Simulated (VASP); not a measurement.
# BiC: relaxation of cell and atoms with PBE

Crystal: BiC.

```xyz
2
Lattice="0.0000 2.6899 2.6899 2.6899 0.0000 2.6899 2.6899 2.6899 0.0000" Properties=species:S:1:pos:R:3 pbc="T T T"
Bi    0.0000    0.0000    0.0000
C     2.6899    2.6899    2.6899
```

- Program: VASP 6.6.1
- Task: relaxation of cell and atoms
- Functional: PBE
- Potentials or basis: VASP PAW PBE potentials, release 64 (Bi_d, C)
- Cutoff: 600 eV
- k mesh: 6 × 6 × 6
- Occupations: gaussian, width 0.1 eV
- Spin: no spin polarisation
- Dipole correction: no
- Further INCAR settings: ALGO = Normal; EDIFF = 1e-07; IBRION = 2; EDIFFG = -0.04; NSW = 90; ISIF = 3

```json
{"Relaxed volume": "17.01 Å³/atom", "Relaxed cell": "a = 3.637 Å, b = 3.637 Å, c = 3.637 Å, α = 60.00°, β = 60.00°, γ = 60.00°", "Space group after relaxing (to 0.1 Å)": "Fm-3m (No. 225)", "Energy gained by relaxing": "86.8 meV/atom", "Ionic steps": "3", "Pressure after relaxing": "0.0 GPa", "Band gap on the k mesh": "zero (an odd number of electrons rules out a gap without spin polarisation)"}
```

The path:
| step | energy change (eV) | largest force (eV/Å) | pressure (GPa) | volume (Å³) |
| --- | --- | --- | --- | --- |
| 1 | 0.0000 | 0.0000 | -10.06 | 38.93 |
| 2 | -0.1494 | 0.0000 | 5.27 | 32.44 |
| 3 | -0.1737 | 0.0000 | -0.05 | 34.01 |

Final structure:
```cif
data_structure
_symmetry_space_group_name_H-M 'P 1'
_symmetry_Int_Tables_number 1
_cell_length_a 3.6367
_cell_length_b 3.6367
_cell_length_c 3.6367
_cell_angle_alpha 60.000
_cell_angle_beta 60.000
_cell_angle_gamma 60.000
_cell_volume 34.01
loop_
_atom_site_label
_atom_site_type_symbol
_atom_site_fract_x
_atom_site_fract_y
_atom_site_fract_z
_atom_site_occupancy
Bi1 Bi 0.00000 0.00000 0.00000 1
C1 C 0.50000 0.50000 0.50000 1
```

Levels at points of the mesh, in eV from the Fermi level:
```csv
k point,band 7,band 8,band 9,band 10,band 11,band 12
"(0.00, 0.00, 0.00)",-3.26,-0.88,-0.88,-0.88,6.90,6.90
"(0.50, 0.00, 0.00)",-10.53,-0.07,-0.07,1.07,2.30,2.62
"(0.50, 0.50, 0.00)",-6.83,-6.33,-3.23,-3.23,4.70,7.32
```

Wall time 37 s on 1 thread of Intel Xeon 8259CL, with other jobs on the host, peak memory 0.18 GiB.

Caveat: spin-orbit coupling is left out, which moves the levels of the heavy elements; an odd number of electrons without spin polarisation forces a metal; a magnetic or distorted state may lie lower.
